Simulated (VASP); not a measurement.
## Pb: single point with PBE

Pb:

```
Pb
1.0
     3.58178    0.00000    0.00000
    -1.79089    3.10191    0.00000
     0.00000    0.00000   11.51007
Pb
4
Direct
  0.00000 0.00000 0.00738
  0.33333 0.66667 0.25000
  0.00000 0.00000 0.49262
  0.66667 0.33333 0.75000
```

This cell differs from its parent crystal: strained and its atoms moved.

```
Program                : VASP 6.6.1
Task                   : single point
Functional             : PBE
Potentials or basis    : VASP PAW PBE potentials, release 64 (Pb_d)
Cutoff                 : 520 eV
k mesh                 : 15 × 15 × 4
Occupations            : gaussian, width 0.1 eV
Spin                   : no spin polarisation
Dipole correction      : no
Further INCAR settings : ALGO = Fast; EDIFF = 1e-06; NBANDS = 36
```

```json
{"Pressure": "0.0 GPa", "Largest force": "0.226 eV/Å", "Band gap on the k mesh": "zero (bands 28 and 29 overlap by 7.02 eV)"}
```

Forces in eV/Å, atoms in the order of the input:
```
Pb   0.000  0.000 -0.226
Pb   0.000  0.000  0.000
Pb   0.000  0.000  0.226
Pb   0.000  0.000  0.000
```

Stress tensor (GPa, compression positive):
```
-0.29  0.00  0.00
 0.00 -0.29  0.00
 0.00  0.00  0.71
```

Levels at points of the mesh, in eV from the Fermi level:
```tsv
k point	band 24	band 25	band 26	band 27	band 28	band 29	band 30	band 31	band 32	band 33
(0.00, 0.00, 0.00)	-7.93	-3.89	0.85	0.87	5.09	5.09	5.90	5.90	5.94	5.94
(0.00, 0.00, 0.50)	-8.76	-2.38	-2.23	4.40	4.80	5.23	5.23	5.44	5.44	6.54
```

Run time: 13 min on 1 thread of Intel Xeon 8259CL, on a shared host, peak memory 0.42 GiB.

Caveat: the cell differs from its parent crystal (strained and its atoms moved); spin-orbit coupling is left out, which moves the levels of the heavy elements.
